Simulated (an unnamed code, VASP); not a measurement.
## One calculation of Ga2O3, two programs

```
Ga O
1.0
     2.47495    1.42891    4.43535
    -2.47495    1.42891    4.43535
     0.00000   -2.85783    4.43535
Ga O
4 6
Direct
  0.85577 0.85577 0.85577
  0.64423 0.64423 0.64423
  0.14423 0.14423 0.14423
  0.35577 0.35577 0.35577
  0.05277 0.44723 0.75000
  0.75000 0.05277 0.44723
  0.44723 0.75000 0.05277
  0.94723 0.55277 0.25000
  0.25000 0.94723 0.55277
  0.55277 0.25000 0.94723
```

Alike in both runs: functional LDA; k mesh 6 × 6 × 6; occupations gaussian, width 0.02 eV; no spin polarisation.

The unnamed code relaxed the structure, and its values are those at the end. VASP's run is a single point on that final structure, the one shown.

```csv
,VASP,unnamed code
version,VASP 6.6.1,unnamed code
potentials or method,"VASP PAW LDA potentials, release 64 (Ga_d, O), cutoff 520 eV","scalar-relativistic, plane waves, PAW"
valence electrons in the cell,88,88
```

|  | VASP | unnamed code | unnamed code less VASP |
| --- | --- | --- | --- |
| gap on the k mesh at the Fermi level (eV) | 3.06 | 3.04 | -0.014 |
| least direct gap on the mesh (eV) | 3.33 | 3.32 | -0.015 |
| pressure (GPa) | 2.1 | 0.0 | -2.11 |
| rms of the force components (eV/Å) | 0.013 | 0.000 | -0.0131 |

LDA's correlation is that of Perdew and Zunger in VASP and of Perdew and Wang (1992) in the unnamed code.

How long it took:

|  | unnamed code | VASP |
| --- | --- | --- |
| wall time | 6 s | not given |
| run on | 8 threads | 1 core |
| processor | AMD EPYC 9R45 (Zen 5) | AMD EPYC 7R43 (Zen 3) |
| launch command | `dft run input.yaml --threads 8 --pin off --max-ram 24576MiB --backend cpu --events-out ev --progress --plain --runs-dir out` | `mpirun -np 1 vasp_std > vasp.out` |

Each time is that of a single run on a host shared with other jobs, which can slow it. The unnamed code's time covers its whole relaxation, of 9 steps. The unnamed code was a development build.
